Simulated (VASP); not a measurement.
A run of VASP 6.6.1 is set up as follows.

INCAR

```
ALGO = Normal
EDIFF = 1E-6
ENCUT = 600
GGA = PE
GGA_COMPAT = F
ISIF = 2
ISMEAR = 0
LASPH = T
LCHARG = F
LMAXMIX = 6
LREAL = F
LWAVE = F
NBANDS = 33
NELM = 200
PREC = Accurate
SIGMA = 0.02
```

Contents of KPOINTS:

```
k-points
0
Gamma
  6 6 4
```

Contents of POSCAR:

```
HoAuF4
1.0
    4.0279372757      0.0000000000      0.0000000000
   -2.0139686379      3.4882960056      0.0000000000
    0.0000000000      0.0000000000      8.3406246998
Ho Au F
1 1 4
Direct
    0.0000000000      0.0000000000      0.5000000000
    0.0000000000      0.0000000000      0.0000000000
    0.3333333333      0.6666666667      0.5000000000
    0.6666666667      0.3333333333      0.5000000000
    0.0000000000      0.0000000000      0.7581235481
    0.0000000000      0.0000000000      0.2418764519
```

Potentials or basis: VASP PAW PBE potentials, release 64 (Ho_3, Au, F), 4f in core.

Launch:

```bash
$ cat potpaw_PBE.64/Ho_3/POTCAR potpaw_PBE.64/Au/POTCAR potpaw_PBE.64/F/POTCAR > POTCAR
$ mpirun -np 1 vasp_std > vasp.out
```

(1) What does it give for the largest force?

(2) What does it give for the band gap on the k mesh?

(3) Predict the pressure.

Results:

(1) 0.087 eV/Å.

(2) 2.51 eV (least direct gap 3.22 eV).

(3) 0.4 GPa.

Caveat: spin-orbit coupling is left out, which moves the levels of the heavy elements; the 4f electrons are frozen in the core, so they carry no moment and show no levels.

Cost: the PBE single point behind this (6 atoms in its input) took 48 s on one MPI rank of Intel Xeon 6975P-C (Granite Rapids). The host was shared with other jobs.
